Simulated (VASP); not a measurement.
Wanted: the native input for a VASP 6.6.1 run.

```yaml
Task: single point
Functional: PBE
Potentials_or_basis: VASP PAW PBE potentials, release 64 (Tm_3, Si, O), 4f in core
Cutoff: 600 eV
k_mesh: 4 × 4 × 3
Occupations: gaussian, width 0.15 eV
Spin: no spin polarisation
Dipole_correction: no
Further_INCAR_settings: ALGO = Normal; EDIFF = 1e-06; NBANDS = 22
```

The structure of Tm2SiO lies in POSCAR:

```
Tm2SiO
1.0
    3.0699975310      0.0000000000      0.0000000000
    0.0000000000      3.0699975310      0.0000000000
    0.0000000000      0.0000000000      6.9398977766
Tm Si O
2 1 1
Direct
    0.5000000000      0.5000000000      0.2268548001
    0.5000000000      0.5000000000      0.7731451999
    0.0000000000      0.0000000000      0.5000000000
    0.0000000000      0.0000000000      0.0000000000
```

The cell was generated, and may not be a known phase.

These files were run (other wordings do the same):

INCAR

```
SYSTEM = Tm2SiO
PREC = Accurate ; ENCUT = 600
EDIFF = 1E-6 ; ISMEAR = 0
SIGMA = 0.15 ; LREAL = .FALSE.
LASPH = .TRUE. ; NELM = 200
ALGO = Normal ; ISIF = 2
LWAVE = .FALSE. ; LCHARG = .FALSE.
GGA = PE ; NBANDS = 22
GGA_COMPAT = .FALSE. ; LMAXMIX = 6
```

KPOINTS

```
Automatic mesh
0
G
  4 4 3
  0 0 0
```

Potentials or basis: VASP PAW PBE potentials, release 64 (Tm_3, Si, O), 4f in core.

The run is started by

```sh
$ cat potpaw_PBE.64/Tm_3/POTCAR potpaw_PBE.64/Si/POTCAR potpaw_PBE.64/O/POTCAR > POTCAR
$ mpirun -np 1 vasp_std > vasp.out
```

It gave:

```yaml
Pressure: 0.1 GPa
Largest_force: 0.085 eV/Å
Band_gap_on_the_k_mesh: zero (bands 14 and 15 overlap by 0.44 eV)
```

Caveat: the k points lie up to 0.51 Å⁻¹ apart; spin-orbit coupling is left out, which moves the levels of the heavy elements; the 4f electrons are frozen in the core, so they carry no moment and show no levels; the run has no spin polarisation.

It took 23 s on 1 thread of AMD EPYC 7R43 64-Core Processor (Zen 3) (shared host), peak memory 0.17 GiB.
